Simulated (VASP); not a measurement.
Wanted: the native input for a VASP 6.6.1 run.

- Task: single point
- Functional: PBEsol
- Potentials or basis: VASP PAW PBE potentials, release 64 (Pb_d, S, Mg)
- Cutoff: 600 eV
- k mesh: 4 × 4 × 4
- Occupations: gaussian, width 0.05 eV
- Spin: no spin polarisation
- Dipole correction: no
- Further INCAR settings: ALGO = Normal; EDIFF = 1e-06; NBANDS = 21

The structure of Mg3PbS lies in POSCAR:

```
Mg3PbS
1.0
    5.1200000000      0.0000000000      0.0000000000
    0.0000000000      5.1200000000      0.0000000000
    0.0000000000      0.0000000000      5.1200000000
Pb S Mg
1 1 3
Direct
    0.0000000000      0.0000000000      0.0000000000
    0.5000000000      0.5000000000      0.5000000000
    0.5000000000      0.5000000000      0.0000000000
    0.5000000000      0.0000000000      0.5000000000
    0.0000000000      0.5000000000      0.5000000000
```

One way to write it, as run:

INCAR

```
PREC = Accurate
ENCUT = 600
EDIFF = 1E-6
ISMEAR = 0
SIGMA = 0.05
LREAL = F
LASPH = T
NELM = 120
ALGO = Normal
ISIF = 2
LWAVE = F
LCHARG = F
GGA = PS
NBANDS = 21
GGA_COMPAT = F
```

KPOINTS

```
Automatic mesh
0
Gamma
  4 4 4
```

Potentials or basis: VASP PAW PBE potentials, release 64 (Pb_d, S, Mg).

Launch:

```console
$ cat potpaw_PBE.64/Pb_d/POTCAR potpaw_PBE.64/S/POTCAR potpaw_PBE.64/Mg/POTCAR > POTCAR
$ mpirun -np 1 vasp_std > vasp.out
```

Results of the run:

```
Pressure               : -5.4 GPa
Band gap on the k mesh : zero (bands 13 and 14 overlap by 0.05 eV)
```

Caveat: the cell stands under tension; semilocal functionals underestimate gaps, and a narrow one can read as zero; the PAW data sets were made with another functional, which shifts forces and pressure a little; spin-orbit coupling is left out, which moves the levels of the heavy elements.

Wall time 34 s on 1 thread of Intel(R) Xeon(R) Processor (Emerald Rapids) (shared host), peak memory 0.27 GiB.
